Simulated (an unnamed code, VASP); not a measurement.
**CdTe in VASP and in the unnamed code**

```
Cd Te
1.0
     4.67955    0.00000    0.00000
    -2.33977    4.05261    0.00000
     0.00000    0.00000   18.55990
Cd Te
2 2
Direct
  0.33333 0.66667 0.27101
  0.00000 0.88889 0.53664
  0.66667 0.33333 0.24246
  0.33333 0.55556 0.50808
```

Alike in both runs: task single point; functional PBE; dispersion D3(BJ); k mesh 6 × 6 × 1; occupations gaussian, width 0.05 eV; no spin polarisation.

|  | VASP | unnamed code |
| --- | --- | --- |
| version | VASP 6.6.1 | unnamed code |
| potentials or method | VASP PAW PBE potentials, release 64 (Cd, Te) | scalar-relativistic, plane waves, PAW |
| plane-wave cutoff (eV) | 400 | 420 |
| valence electrons in the cell | 36 | 72 |

|  | VASP | unnamed code | unnamed code less VASP |
| --- | --- | --- | --- |
| gap on the k mesh at the Fermi level (eV) | 0.41 | 0.42 | +0.013 |
| least direct gap on the mesh (eV) | 0.41 | 0.42 | +0.013 |
| rms of the force components (eV/Å) | 0.052 | 0.051 | -0.0018 |

VASP's potentials hold 36 valence electrons a cell and the unnamed code's 72, so a difference there can come from the potentials and not from the codes.

Spin-orbit coupling is off throughout.

How long it took:

- unnamed code: 26 s of wall time on 1 thread of an Arm Neoverse V2, started by `dft run input.yaml --threads 1 --pin off --max-ram 3072MiB --backend cpu --events-out ev --progress --plain --runs-dir out`.

Each run was timed once on a host shared with other jobs, which can slow it. A time includes anything else that the run computed. The unnamed code was a development build. These times show the scale of the cost.
